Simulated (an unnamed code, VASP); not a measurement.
# One calculation of ScH3, two programs

The input INCAR:

```
SYSTEM = ScH3
ALGO = Fast ; EDIFF = 1E-7
EDIFFG = -0.001 ; ENCUT = 600
GGA = PE ; IBRION = 2
ISIF = 3 ; ISMEAR = 0
LASPH = .TRUE. ; LCHARG = .FALSE.
LREAL = .FALSE. ; LWAVE = .FALSE.
NELM = 100 ; NSW = 80
PREC = Accurate ; SIGMA = 0.1
```

KPOINTS

```
k-points
0
G
  12 12 6
  0 0 0
```

Contents of POSCAR:

```
ScH3
1.0
    3.3605515592      0.0000000000      0.0000000000
   -1.6802757796      2.9103230210      0.0000000000
    0.0000000000      0.0000000000      6.0975144777
Sc H
2 6
Direct
    0.3333333333      0.6666666667      0.2500000000
    0.6666666667      0.3333333333      0.7500000000
    0.0000000000      0.0000000000      0.2500000000
    0.3333333333      0.6666666667      0.5925233060
    0.3333333333      0.6666666667      0.9074766940
    0.0000000000      0.0000000000      0.7500000000
    0.6666666667      0.3333333333      0.4074766940
    0.6666666667      0.3333333333      0.0925233060
```

Input for the unnamed code:

```yaml
crystal:
  lattice:
    - [3.3605515592, 0.0, 0.0]
    - [-1.6802757796, 2.910323021, 0.0]
    - [0.0, 0.0, 6.0975144777]
  atoms:
    - { symbol: Sc, position: [0.3333333333, 0.6666666667, 0.25] }
    - { symbol: Sc, position: [0.6666666667, 0.3333333333, 0.75] }
    - { symbol: H, position: [0.0, 0.0, 0.25] }
    - { symbol: H, position: [0.3333333333, 0.6666666667, 0.592523306] }
    - { symbol: H, position: [0.3333333333, 0.6666666667, 0.907476694] }
    - { symbol: H, position: [0.0, 0.0, 0.75] }
    - { symbol: H, position: [0.6666666667, 0.3333333333, 0.407476694] }
    - { symbol: H, position: [0.6666666667, 0.3333333333, 0.092523306] }
basis:
  ecutwfc: 420
kpoints:
  mp_grid: { grid: [12, 12, 6] }
hamiltonian:
  xc: pbe
scf:
  occupations: { method: gaussian, width: 0.1 }
output:
  forces: true
  stress: true
  eigenvalues: true
relax:
  adjacent_minimum: "off"
  f_tol: 0.001
  max_steps: 60
  cell: { stress_tol: 0.01 }
```

Alike in both runs: task relaxation of cell and atoms; functional PBE; k mesh 12 × 12 × 6; occupations gaussian, width 0.1 eV; no spin polarisation.

|  | VASP | unnamed code |
| --- | --- | --- |
| version | VASP 6.6.1 | unnamed code |
| potentials or method | VASP PAW PBE potentials, release 64 (Sc_sv, H), cutoff 600 eV | scalar-relativistic, plane waves, PAW |
| valence electrons in the cell | 28 | 28 |

VASP gave:

| Item | Value |
| --- | --- |
| gap on the k mesh at the Fermi level, each at its own relaxed structure (eV) | none |
| relaxed volume (Å³/atom) | 7.48 |
| relaxed length of the cell vector where the two differ most (Å) | 3.364 |

Task: Which values does the unnamed code return?

Result: gap on the k mesh at the Fermi level, each at its own relaxed structure (eV): none; relaxed volume (Å³/atom): 7.45; relaxed length of the cell vector where the two differ most (Å): 3.361.

A gap of «none» marks a metal or a gap that the smearing closes.

Time and hardware:

|  | unnamed code | VASP |
| --- | --- | --- |
| wall time | 3.8 s | not given |
| run on | 3 threads | 1 core |
| processor | AMD EPYC 9R45 (Zen 5) | virtual AMD Turin |
| launch command | `dft run input.yaml --threads 3 --pin off --max-ram 7680MiB --backend cpu --events-out ev --progress --plain --runs-dir out` | `mpirun -np 1 vasp_std > vasp.out` |

Each time is that of a single run on a shared host, so it is rough. The unnamed code's time covers its whole relaxation, of 4 steps. The unnamed code was a development build.
